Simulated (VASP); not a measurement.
# Si (Fd-3m) in VASP: vibrations by perturbation theory with PBE

Aim: the vibrations by perturbation theory of Si with PBE.

All numbers are computed with VASP 6.6.1; they aren't measurements. Logs are shortened: lines on timing, memory, paths and dates and some standing lists are left out, and cuts for length are marked.

### 1 The cell of the first run

The structure is cubic, space group Fd-3m (No. 227). Conventional cell: a = 5.470 Å, b = 5.470 Å, c = 5.470 Å, α = 90.00°, β = 90.00°, γ = 90.00°. Si (site symmetry -43m) has 4 Si at 2.37 Å within 3.1 Å.

### 2 Vibrations by perturbation theory, PBE

The input, INCAR:

```
SYSTEM = Si
PREC = Accurate ; ENCUT = 500
EDIFF = 1E-8 ; ISMEAR = 0
SIGMA = 0.01 ; LREAL = .False.
LASPH = .True. ; NELM = 120
ALGO = Normal ; ISIF = 2
LWAVE = .False. ; LCHARG = .True.
GGA = PE ; NBANDS = 11
IBRION = 8 ; NSW = 1
LEPSILON = .True. ; GGA_COMPAT = .False.
```

The input, KPOINTS:

```
Automatic mesh
0
Gamma
  8 8 8
  0 0 0
```

The input, POSCAR:

```
Si
1.0
    0.0000000000      2.7350468813      2.7350468813
    2.7350468813      0.0000000000      2.7350468813
    2.7350468813      2.7350468813      0.0000000000
Si
2
Direct
    0.7500000000      0.7500000000      0.7500000000
    0.5000000000      0.5000000000      0.5000000000
```

Potentials or basis: VASP PAW PBE potentials, release 64 (Si).

Command:

```sh
$ cat potpaw_PBE.64/Si/POTCAR > POTCAR
$ mpirun -np 1 vasp_std > vasp.out
```

OUTCAR:

```text
SYSTEM = Si
   PREC = Accurate
   ENCUT = 500
   EDIFF = 1E-8
   ISMEAR = 0
   LREAL = .False.
   LASPH = .True.
   NELM = 120
   ISIF = 2
   GGA = PE
   IBRION = 8
   NSW = 1
   LEPSILON = .True.

 ion  position               nearest neighbor table
   1  0.750  0.750  0.750-   2 2.37   2 2.37   2 2.37   2 2.37
   2  0.500  0.500  0.500-   1 2.37   1 2.37   1 2.37   1 2.37

  LATTYP: Found a face centered cubic cell.
 ALAT       =     5.4700937626

  Lattice vectors:

 A1 = (   0.0000000000,   2.7350468813,   2.7350468813)
 A2 = (   2.7350468813,   0.0000000000,   2.7350468813)
 A3 = (   2.7350468813,   2.7350468813,   0.0000000000)

Analysis of symmetry for initial positions (statically):
=====================================================================
 Subroutine PRICEL returns:
 Original cell was already a primitive cell.

 Routine SETGRP: Setting up the symmetry group for a
 face centered cubic supercell.

 Subroutine GETGRP returns: Found 48 space group operations
 (whereof 24 operations were pure point group operations)
 out of a pool of 48 trial point group operations.

The static configuration has the point symmetry T_d .
 The point group associated with its full space group is O_h .

Analysis of symmetry for dynamics (positions and initial velocities):
=====================================================================
 Subroutine PRICEL returns:
 Original cell was already a primitive cell.

 Routine SETGRP: Setting up the symmetry group for a
 face centered cubic supercell.

 Subroutine GETGRP returns: Found 48 space group operations
 (whereof 24 operations were pure point group operations)
 out of a pool of 48 trial point group operations.

The dynamic configuration has the point symmetry T_d .
 The point group associated with its full space group is O_h .

 Subroutine INISYM returns: Found 48 space group operations
 (whereof 24 operations are pure point group operations),
 and found     1 'primitive' translations

----------------------------------------------------------------------------------------

                                     Primitive cell

  volume of cell :      40.9189

  direct lattice vectors                    reciprocal lattice vectors
     0.000000000  2.735046881  2.735046881    -0.182812223  0.182812223  0.182812223
     2.735046881  0.000000000  2.735046881     0.182812223 -0.182812223  0.182812223
     2.735046881  2.735046881  0.000000000     0.182812223  0.182812223 -0.182812223

  length of vectors
     3.867940393  3.867940393  3.867940393     0.316640058  0.316640058  0.316640058

  position of ions in fractional coordinates (direct lattice)
     0.750000000  0.750000000  0.750000000
     0.500000000  0.500000000  0.500000000

  ion indices of the primitive-cell ions
   primitive index   ion index
                 1           1
                 2           2

----------------------------------------------------------------------------------------

 KPOINTS: Automatic mesh

Automatic generation of k-mesh.
 Grid dimensions read from file:
 generate k-points for:    8    8    8

 Generating k-lattice:

  Cartesian coordinates                     Fractional coordinates (reciprocal lattice)
    -0.022851528  0.022851528  0.022851528     0.125000000  0.000000000  0.000000000
     0.022851528 -0.022851528  0.022851528     0.000000000  0.125000000  0.000000000
     0.022851528  0.022851528 -0.022851528     0.000000000  0.000000000  0.125000000

  Length of vectors
     0.039580007  0.039580007  0.039580007

  Shift w.r.t. Gamma in fractional coordinates (k-lattice)
     0.000000000  0.000000000  0.000000000

 Subroutine IBZKPT returns following result:
 ===========================================

 Found     29 irreducible k-points:

[... 442 lines left out ...]
  energy-cutoff  :      500.00
  volume of cell :       40.92
      direct lattice vectors                 reciprocal lattice vectors
     0.000000000  2.735046881  2.735046881    -0.182812223  0.182812223  0.182812223
     2.735046881  0.000000000  2.735046881     0.182812223 -0.182812223  0.182812223
     2.735046881  2.735046881  0.000000000     0.182812223  0.182812223 -0.182812223

 POSITION                                       TOTAL-FORCE (eV/Angst)
 -----------------------------------------------------------------------------------
      4.10257      4.10257      4.10257        -0.000000     -0.000000     -0.000000
      2.73505      2.73505      2.73505         0.000000      0.000000      0.000000
 -----------------------------------------------------------------------------------
    total drift:                                0.000000      0.000000     -0.000000

  FREE ENERGIE OF THE ION-ELECTRON SYSTEM (eV)
  ---------------------------------------------------
  free  energy   TOTEN  =       -10.8460631165 eV

  energy  without entropy=      -10.8460631165  energy(sigma->0) =      -10.84606312

 HEAD OF MICROSCOPIC STATIC DIELECTRIC TENSOR (INDEPENDENT PARTICLE, excluding Hartree and local field effects)
 ------------------------------------------------------
          14.767169    -0.000000     0.000000
          -0.000000    14.767169    -0.000000
           0.000000     0.000000    14.767169
 ------------------------------------------------------

 Free energy of the ion-electron system (eV)
  ---------------------------------------------------
  ---------------------------------------------------
  free energy    TOTEN  =        -1.59576276 eV

  energy without entropy =       -1.59576276

------------------------ aborting loop because EDIFF is reached ----------------------------------------

--------------------------------------- Ionic step        2  -------------------------------------------

------------------------ aborting loop because EDIFF is reached ----------------------------------------

--------------------------------------- Ionic step        3  -------------------------------------------

------------------------ aborting loop because EDIFF is reached ----------------------------------------

 PIEZOELECTRIC TENSOR FIELD DIRECTION 3  (e Angst)
 -----------------------------------------------------------------------------
     0.00250  0.00000  0.00000           (  0.00001  0.00000  0.00000)
     0.00000  0.00250  0.00000           (  0.00000  0.00001  0.00000)
     0.00000  0.00000 -0.00862           (  0.00000  0.00000 -0.00000)

 PIEZOELECTRIC TENSOR FIELD DIRECTION 3  (C/m^2)
 -----------------------------------------------------------------------------
     0.00098  0.00000  0.00000
     0.00000  0.00098  0.00000
     0.00000  0.00000 -0.00338

--------------------------------------- Ionic step        4  -------------------------------------------

 Free energy of the ion-electron system (eV)
  ---------------------------------------------------
  ---------------------------------------------------
  free energy    TOTEN  =        -0.01735148 eV

  energy without entropy =       -0.01735148

------------------------ aborting loop because EDIFF is reached ----------------------------------------

 INTERNAL STRAIN TENSOR  FOR ION    1  DIRECTION 1   (eV/Angst):
 -----------------------------------------------------------------------------
     0.00558  0.00000  0.00000
     0.00000 -0.00173 -8.67620
     0.00000 -8.67620 -0.00173

 MACROSCOPIC STATIC DIELECTRIC TENSOR (including local field effects in DFT)
 ------------------------------------------------------
          14.148003     0.000000     0.000000
           0.000000    14.148003    -0.000000
          -0.000000    -0.000000    14.148003
 ------------------------------------------------------

 PIEZOELECTRIC TENSOR (including local field effects)  for field in x, y, z        (e  Angst)
          XX          YY          ZZ          XY          YZ          ZX
  --------------------------------------------------------------------------------
  x    -0.00000    -0.00000    -0.00000     0.00000     0.00000     0.00000
  y     0.00000     0.00000     0.00000     0.00000     0.00000    -0.00000
  z     0.00000     0.00000     0.00000    -0.00000     0.00000     0.00000

 PIEZOELECTRIC TENSOR (including local field effects)  for field in x, y, z        (C/m^2)
          XX          YY          ZZ          XY          YZ          ZX
  --------------------------------------------------------------------------------
  x    -0.00000    -0.00000    -0.00000     0.00000     0.00000     0.00000
  y     0.00000     0.00000     0.00000     0.00000     0.00000    -0.00000
  z     0.00000     0.00000     0.00000    -0.00000     0.00000     0.00000

 BORN EFFECTIVE CHARGES (including local field effects) (in |e|, cummulative output)
 ---------------------------------------------------------------------------------
 ion    1
    1     0.00000     0.00000    -0.00000
    2     0.00000     0.00000    -0.00000
    3    -0.00000    -0.00000    -0.00000
 ion    2
    1    -0.00000     0.00000     0.00000
    2     0.00000    -0.00000     0.00000
    3     0.00000     0.00000     0.00000

 INTERNAL STRAIN TENSOR FOR ION    2 for displacements in x,y,z  (eV/Angst):
          X           Y           Z          XY          YZ          ZX
  --------------------------------------------------------------------------------
  x     0.00000     0.00000     0.00000     0.00000     8.67620     0.00000
  y     0.00000     0.00000     0.00000     0.00000     0.00000     8.67620
  z     0.00000     0.00000     0.00000     8.67620     0.00000     0.00000

 SECOND DERIVATIVES (NOT SYMMETRIZED)
 ------------------------------------
               1X          1Y          1Z          2X          2Y          2Z
  1X   -13.049598    0.000000    0.000000   13.049598    0.000000    0.000000
  1Y     0.000000  -13.049598    0.000000    0.000000   13.049598    0.000000
  1Z     0.000000    0.000000  -13.049598    0.000000    0.000000   13.049598
  2X    13.049598    0.000000    0.000000  -13.049598    0.000000    0.000000
  2Y     0.000000   13.049598    0.000000    0.000000  -13.049598    0.000000
  2Z     0.000000    0.000000   13.049598    0.000000    0.000000  -13.049598

 Eigenvectors and eigenvalues of the dynamical matrix
 ----------------------------------------------------

   1 f  =   15.070480 THz    94.690617 2PiTHz  502.697095 cm-1    62.326468 meV
             X         Y         Z           dx          dy          dz
      4.102570  4.102570  4.102570     0.000000   -0.630707    0.319700
      2.735047  2.735047  2.735047     0.000000    0.630707   -0.319700
[... 16 lines left out ...]
   5 f  =    0.000000 THz     0.000000 2PiTHz    0.000000 cm-1     0.000000 meV
             X         Y         Z           dx          dy          dz
      4.102570  4.102570  4.102570     0.707107    0.000000    0.000000
      2.735047  2.735047  2.735047     0.707107    0.000000    0.000000

   6 f/i=    0.000000 THz     0.000001 2PiTHz    0.000006 cm-1     0.000001 meV
             X         Y         Z           dx          dy          dz
      4.102570  4.102570  4.102570     0.000000   -0.655689   -0.264710
      2.735047  2.735047  2.735047     0.000000   -0.655689   -0.264710

--------------------------------------------------------------------------------------------------------

 MACROSCOPIC STATIC DIELECTRIC TENSOR IONIC CONTRIBUTION
 ------------------------------------------------------
           0.000000     0.000000     0.000000
           0.000000     0.000000     0.000000
           0.000000     0.000000     0.000000
 ------------------------------------------------------

 ELASTIC MODULI CONTR FROM IONIC RELAXATION (kBar)
 Direction    XX          YY          ZZ          XY          YZ          ZX
 --------------------------------------------------------------------------------
 XX           0.0000      0.0000      0.0000      0.0000      0.0000      0.0000
 YY           0.0000      0.0000      0.0000      0.0000      0.0000      0.0000
 ZZ           0.0000      0.0000      0.0000      0.0000      0.0000      0.0000
 XY           0.0000      0.0000      0.0000   -225.8646      0.0000      0.0000
 YZ           0.0000      0.0000      0.0000      0.0000   -225.8646      0.0000
 ZX           0.0000      0.0000      0.0000      0.0000      0.0000   -225.8646
 --------------------------------------------------------------------------------

 PIEZOELECTRIC TENSOR IONIC CONTR  for field in x, y, z        (C/m^2)
          XX          YY          ZZ          XY          YZ          ZX
  --------------------------------------------------------------------------------
  x     0.00000     0.00000     0.00000     0.00000    -0.00000     0.00000
  y     0.00000     0.00000     0.00000     0.00000     0.00000    -0.00000
  z     0.00000     0.00000     0.00000     0.00000     0.00000     0.00000
```

It took 2.3 min on 1 thread of Intel Xeon (Emerald Rapids), shared host; peak memory 0.23 GiB.

Results:

* Electronic dielectric tensor (diagonal): 14.15
* Born charges (mean of the diagonal): Si +0.00 e
* Highest phonon frequency at Γ: 503 cm⁻¹

Phonon frequencies in cm⁻¹ (negative: imaginary):
```tsv
q point	frequencies
(0.000, 0.000, 0.000)	0 0 0 503 503 503
```

Electronic dielectric tensor:
```
14.15  0.00  0.00
 0.00 14.15  0.00
 0.00  0.00 14.15
```

Born effective charge tensors (e):
atom 1, Si
```
0.00 0.00 0.00
0.00 0.00 0.00
0.00 0.00 0.00
```
atom 2, Si
```
0.00 0.00 0.00
0.00 0.00 0.00
0.00 0.00 0.00
```
